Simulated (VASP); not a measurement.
# Ti (P-1) in VASP: single point with PBEsol

Aim: the single point of Ti with PBEsol.

All numbers are computed with VASP 6.6.1; they aren't measurements. Logs are shortened: lines on timing, memory, paths and dates and some standing lists are left out, and cuts for length are marked.

### 1 The cell of the first run

The typed cell holds 2 atoms: a = 2.900 Å, b = 2.900 Å, c = 4.591 Å, α = 90.00°, β = 90.00°, γ = 120.00°.

### 2 Single point, PBEsol (atoms displaced along several vibrational modes)

INCAR

```
SYSTEM = Ti
  ALGO = Fast
  EDIFF = 1E-6
  ENCUT = 520
  GGA = PS
  ISIF = 2
  ISMEAR = 0
  LASPH = .TRUE.
  LCHARG = .FALSE.
  LREAL = .FALSE.
  LWAVE = .FALSE.
  NBANDS = 19
  NELM = 100
  PREC = Accurate
  SIGMA = 0.15
```

KPOINTS

```
k-points
0
G
  18 18 10
  0 0 0
```

POSCAR

```
Ti
1.0
    2.9001878204      0.0000000000      0.0000000000
   -1.4500939102      2.5116363282      0.0000000000
    0.0000000000      0.0000000000      4.5908109184
Ti
2
Direct
    0.3064385235      0.6666666667      0.2283698345
    0.6935614765      0.3333333333      0.7716301655
```

Potentials or basis: VASP PAW PBE potentials, release 64 (Ti_sv).

Launch:

```console
$ cat potpaw_PBE.64/Ti_sv/POTCAR > POTCAR
$ mpirun -np 1 vasp_std > vasp.out
```

OUTCAR:

```text
SYSTEM = Ti
   EDIFF = 1E-6
   ENCUT = 520
   GGA = PS
   ISIF = 2
   ISMEAR = 0
   LASPH = .TRUE.
   LREAL = .FALSE.
   NELM = 100
   PREC = Accurate

 ion  position               nearest neighbor table
   1  0.306  0.667  0.228-   2 2.60   2 2.69   2 2.77
   2  0.694  0.333  0.772-   1 2.60   1 2.69   1 2.77

  LATTYP: Found a hexagonal cell.
 ALAT       =     2.9001878204
 C/A-ratio  =     1.5829357279

  Lattice vectors:

 A1 = (   2.9001878204,   0.0000000000,   0.0000000000)
 A2 = (  -1.4500939102,   2.5116363282,   0.0000000000)
 A3 = (   0.0000000000,   0.0000000000,   4.5908109184)

Analysis of symmetry for initial positions (statically):
=====================================================================
 Subroutine PRICEL returns:
 Original cell was already a primitive cell.

 Routine SETGRP: Setting up the symmetry group for a
 hexagonal supercell.

 Subroutine GETGRP returns: Found  2 space group operations
 (whereof  2 operations were pure point group operations)
 out of a pool of 24 trial point group operations.

The static configuration has the point symmetry S_2 .

Analysis of symmetry for dynamics (positions and initial velocities):
=====================================================================
 Subroutine PRICEL returns:
 Original cell was already a primitive cell.

 Routine SETGRP: Setting up the symmetry group for a
 hexagonal supercell.

 Subroutine GETGRP returns: Found  2 space group operations
 (whereof  2 operations were pure point group operations)
 out of a pool of 24 trial point group operations.

The dynamic configuration has the point symmetry S_2 .

 Subroutine INISYM returns: Found  2 space group operations
 (whereof  2 operations are pure point group operations),
 and found     1 'primitive' translations

----------------------------------------------------------------------------------------

                                     Primitive cell

  volume of cell :      33.4405

  direct lattice vectors                    reciprocal lattice vectors
     2.900187820  0.000000000  0.000000000     0.344805255  0.199073407  0.000000000
    -1.450093910  2.511636328  0.000000000     0.000000000  0.398146813  0.000000000
     0.000000000  0.000000000  4.590810918     0.000000000  0.000000000  0.217826440

  length of vectors
     2.900187820  2.900187820  4.590810918     0.398146813  0.398146813  0.217826440

  position of ions in fractional coordinates (direct lattice)
     0.306438523  0.666666667  0.228369835
     0.693561477  0.333333333  0.771630165

  ion indices of the primitive-cell ions
   primitive index   ion index
                 1           1
                 2           2

----------------------------------------------------------------------------------------

 KPOINTS: k-points

Automatic generation of k-mesh.
 Grid dimensions read from file:
 generate k-points for:   18   18   10

 Generating k-lattice:

  Cartesian coordinates                     Fractional coordinates (reciprocal lattice)
     0.019155847  0.011059634  0.000000000     0.055555556  0.000000000  0.000000000
     0.000000000  0.022119267  0.000000000     0.000000000  0.055555556  0.000000000
     0.000000000  0.000000000  0.021782644     0.000000000  0.000000000  0.100000000

  Length of vectors
     0.022119267  0.022119267  0.021782644

  Shift w.r.t. Gamma in fractional coordinates (k-lattice)
     0.000000000  0.000000000  0.000000000

 Subroutine IBZKPT returns following result:
 ===========================================

 Found   1624 irreducible k-points:

 Following reciprocal coordinates:
            Coordinates               Weight
  0.000000  0.000000  0.000000      1.000000
  0.055556 -0.000000  0.000000      2.000000
  0.000000  0.055556  0.000000      2.000000
 -0.055556  0.055556  0.000000      2.000000
  0.111111 -0.000000  0.000000      2.000000
  0.000000  0.111111  0.000000      2.000000
[... 16 lines left out ...]
  0.444444  0.000000  0.000000      2.000000
  0.000000  0.444444  0.000000      2.000000
 [... further k-points ...]
   k-points           NKPTS =   1624   k-points in BZ     NKDIM =   1624   number of bands    NBANDS=     19
   number of dos      NEDOS =    301   number of ions     NIONS =      2
   total plane-waves  NPLWV =  20736
   dimension x,y,z NGX =    24 NGY =   24 NGZ =   36
   dimension x,y,z NGXF=    48 NGYF=   48 NGZF=   72
   ions per type =               2
   NGX,Y,Z   is equivalent  to a cutoff of  13.76, 13.76, 13.04 a.u.
   NGXF,Y,Z  is equivalent  to a cutoff of  27.51, 27.51, 26.07 a.u.
 SYSTEM =  Ti
   PREC   = accura    normal or accurate (medium, high low for compatibility)
   ISTART =      0    job   : 0-new  1-cont  2-samecut
   ICHARG =      2    charge: 1-file 2-atom 10-const
   ISPIN  =      1    spin polarized calculation?
   LNONCOLLINEAR =      F non collinear calculations
   LSORBIT =      F    spin-orbit coupling
   LASPH  =      T    aspherical Exc in radial PAW
   ENCUT  =  520.0 eV  38.22 Ry    6.18 a.u.   5.39  5.39  8.54*2*pi/ulx,y,z
   NELM   =    100;   NELMIN=  2; NELMDL= -5     # of ELM steps
   EDIFF  = 0.1E-05   stopping-criterion for ELM
   LREAL  =      F    real-space projection
   EDIFFG = 0.1E-04   stopping-criterion for IOM
   NSW    =      0    number of steps for IOM
   IBRION =     -1    ionic relax: 0-MD 1-quasi-New 2-CG
   NFREE  =      0    steps in history (QN), initial steepest desc. (CG)
   ISIF   =      2    stress and relaxation
   ISYM   =      2    0-nonsym 1-usesym 2-fastsym
   POTIM  = 0.5000    time-step for ionic-motion
   TEBEG  =    0.0;   TEEND  =   0.0 temperature during run
   PSTRESS=    0.0 pullay stress
   NELECT =      24.0000    total number of electrons
   NUPDOWN=      -1.0000    fix difference up-down
   EMIN   =  10.00;   EMAX   =-10.00  energy-range for DOS
   EFERMI =   0.00;   METHOD = LEGACY
   ISMEAR =     0;   SIGMA  =   0.15  broadening in eV -4-tet -1-fermi 0-gaus
   EFERMI_NEDOS =   21; number of points for ismear=-14 and -15
   IALGO  =     68    algorithm
   IMIX   =      4    mixing-type and parameters
     AMIX     =   0.40;   BMIX     =  1.00
     AMIX_MAG =   1.60;   BMIX_MAG =  1.00
  volume/ion in A,a.u.               =      16.72       112.83
  Fermi-wavevector in a.u.,A,eV,Ry     =   1.465732  2.769831 29.230341  2.148369
  Thomas-Fermi vector in A             =   2.581554
   LORBIT       =      0    0 simple, 1 ext, 2 COOP (PROOUT), +10 PAW based schemes
   GGA     = PS    functional components
   LHFCALC =     F    Hartree Fock is set to
   AEXX    =    0.0000 exact exchange contribution
   IVDW    =     0    specifies the selected vdW correction
   LEPSILON=     F    determine dielectric tensor
   LRPA    =     F    only Hartree local field effects (RPA)
 non-spin polarized calculation
 RMM-DIIS sequential band-by-band and
 Gauss-broadening in eV      SIGMA  =   0.15
  energy-cutoff  :      520.00
  volume of cell :       33.44
 maximum number of plane-waves:       929
 NGX is ok and might be reduce to    24

 number of electron      23.9999995 magnetization

 Free energy of the ion-electron system (eV)
  ---------------------------------------------------
  ext. energy  EPLUGINS =         0.00000000
  ---------------------------------------------------
  free energy    TOTEN  =       -16.58802465 eV

  energy without entropy =      -16.56436317  energy(sigma->0) =      -16.57619391

 E-fermi :   8.6039     XC(G=0): -11.7989

 val. band max:        8.6033961948   @ k =  -0.3333  -0.3889  -0.4000
 cond. band min:       8.6042114425   @ k =   0.2778   0.4444   0.4000
 fundamental gap:      0.0008152477
 Fermi energy:         8.6039244892

 k-point     1 :       0.0000    0.0000    0.0000
  band No.  band energies     occupation
      1     -47.9690      2.00000
      2     -47.7671      2.00000
      3     -24.7370      2.00000
      4     -23.9991      2.00000
      5     -23.9405      2.00000
      6     -23.8599      2.00000
[... 11 lines left out ...]
     18      10.7449      0.00000
     19      11.6851      0.00000

 k-point     2 :       0.0556   -0.0000    0.0000
  band No.  band energies     occupation
      1     -47.9649      2.00000
      2     -47.7660      2.00000
      3     -24.7289      2.00000
      4     -24.0175      2.00000
      5     -23.9486      2.00000
      6     -23.8633      2.00000
[... 11 lines left out ...]
     18      10.6853      0.00000
     19      11.7545      0.00000

 k-point     3 :       0.0000    0.0556    0.0000
  band No.  band energies     occupation
      1     -47.9651      2.00000
      2     -47.7658      2.00000
      3     -24.7295      2.00000
      4     -24.0133      2.00000
      5     -23.9520      2.00000
      6     -23.8676      2.00000
[... 11 lines left out ...]
     18      10.6871      0.00000
     19      11.8324      0.00000

 k-point     4 :      -0.0556    0.0556    0.0000
  band No.  band energies     occupation
      1     -47.9653      2.00000
      2     -47.7656      2.00000
      3     -24.7303      2.00000
      4     -24.0050      2.00000
      5     -23.9607      2.00000
      6     -23.8710      2.00000
[... 11 lines left out ...]
     18      10.6895      0.00000
     19      11.9990      0.00000

 k-point     5 :       0.1111   -0.0000    0.0000
  band No.  band energies     occupation
      1     -47.9531      2.00000
      2     -47.7631      2.00000
      3     -24.7053      2.00000
      4     -24.0685      2.00000
      5     -23.9691      2.00000
      6     -23.8896      2.00000
[... 11 lines left out ...]
     18      10.5732      0.00000
     19      11.8902      0.00000

 k-point     6 :       0.0000    0.1111    0.0000
  band No.  band energies     occupation
      1     -47.9538      2.00000
      2     -47.7624      2.00000
      3     -24.7076      2.00000
      4     -24.0584      2.00000
      5     -23.9767      2.00000
      6     -23.9036      2.00000
[... 11 lines left out ...]
     18      10.5812      0.00000
     19      12.0047      0.00000

 k-point     7 :      -0.1111    0.1111    0.0000
  band No.  band energies     occupation
      1     -47.9548      2.00000
      2     -47.7615      2.00000
      3     -24.7107      2.00000
      4     -24.0299      2.00000
      5     -24.0063      2.00000
      6     -23.9114      2.00000
[... 11 lines left out ...]
     18      10.5898      0.00000
     19      12.2832      0.00000

 k-point     8 :       0.1667    0.0000    0.0000
  band No.  band energies     occupation
      1     -47.9346      2.00000
      2     -47.7591      2.00000
      3     -24.6682      2.00000
      4     -24.1432      2.00000
      5     -23.9972      2.00000
      6     -23.9553      2.00000
[... 256 lines left out ...]
 k-point    20 :       0.3889   -0.0000    0.0000
  band No.  band energies     occupation
      1     -47.8287      2.00000
      2     -47.7568      2.00000
      3     -24.5312      2.00000
      4     -24.4413      2.00000
      5     -24.2128      2.00000
      6     -24.1122      2.00000
[... 11 lines left out ...]
     18      12.0983      0.00000
     19      12.3458      0.00000

 k-point    21 :       0.0000    0.3889    0.0000
  band No.  band energies     occupation
      1     -47.8410      2.00000
      2     -47.7447      2.00000
      3     -24.5230      2.00000
      4     -24.4716      2.00000
      5     -24.2271      2.00000
      6     -24.1130      2.00000
[... 11 lines left out ...]
     18      12.0487      0.00000
     19      12.3411      0.00000

 k-point    22 :      -0.3889    0.3889    0.0000
  band No.  band energies     occupation
      1     -47.8539      2.00000
      2     -47.7320      2.00000
      3     -24.5411      2.00000
      4     -24.4714      2.00000
      5     -24.2338      2.00000
      6     -24.1356      2.00000
[... 11 lines left out ...]
     18      11.9956      0.00000
     19      12.4936      0.00000

 k-point    23 :       0.4444    0.0000    0.0000
  band No.  band energies     occupation
      1     -47.8054      2.00000
      2     -47.7652      2.00000
      3     -24.5563      2.00000
      4     -24.4576      2.00000
      5     -24.1927      2.00000
      6     -24.1264      2.00000
[... 11 lines left out ...]
     18      12.4090      0.00000
     19      12.8093      0.00000

 k-point    24 :       0.0000    0.4444    0.0000
  band No.  band energies     occupation
      1     -47.8245      2.00000
      2     -47.7463      2.00000
      3     -24.5397      2.00000
      4     -24.4940      2.00000
      5     -24.2338      2.00000
      6     -24.1255      2.00000
[... 11 lines left out ...]
     18      12.3849      0.00000
     19      12.7279      0.00000

 [... further k-points ...]

------------------------ aborting loop because EDIFF is reached ----------------------------------------

  FORCE on cell =-STRESS in cart. coord.  units (eV):
  Direction    XX          YY          ZZ          XY          YZ          ZX
  --------------------------------------------------------------------------------------
  -------------------------------------------------------------------------------------
  Total        0.1842009      0.1051015      0.6352899      0.4896529      0.0140957      0.1046977
  in kB        8.8253112      5.0355515     30.4375895     23.4599252      0.6753426      5.0162045
  external PRESSURE =      14.7661508 kB  Pullay stress =       0.0000000 kB

 VOLUME and BASIS-vectors are now :
 -----------------------------------------------------------------------------
  energy-cutoff  :      520.00
  volume of cell :       33.44
      direct lattice vectors                 reciprocal lattice vectors
     2.900187820  0.000000000  0.000000000     0.344805255  0.199073407  0.000000000
    -1.450093910  2.511636328  0.000000000     0.000000000  0.398146813  0.000000000
     0.000000000  0.000000000  4.590810918     0.000000000  0.000000000  0.217826440

 POSITION                                       TOTAL-FORCE (eV/Angst)
 -----------------------------------------------------------------------------------
     -0.07800      1.67442      1.04840         0.175334      0.002066      1.000860
      1.52809      0.83721      3.54241        -0.175334     -0.002066     -1.000860
 -----------------------------------------------------------------------------------
    total drift:                               -0.000000      0.000000     -0.000000

  FREE ENERGIE OF THE ION-ELECTRON SYSTEM (eV)
  ---------------------------------------------------
  free  energy   TOTEN  =       -16.5880246514 eV

  energy  without entropy=      -16.5643631701  energy(sigma->0) =      -16.57619391
```

It took 35 min on 1 thread of AMD EPYC 9R45 (Zen 5), shared host; peak memory 0.82 GiB.

What came out:

```
Free energy            : -16.5880 eV
Pressure               : 1.5 GPa
Largest force          : 1.016 eV/Å
Band gap on the k mesh : zero (bands 12 and 13 overlap by 1.12 eV)
```

Forces on the atoms (eV/Å):
```
Ti   0.175  0.002  1.001
Ti  -0.175 -0.002 -1.001
```

Caveat: the cell differs from its parent crystal (atoms displaced along several vibrational modes); the PAW data sets were made with another functional, which shifts forces and pressure a little.
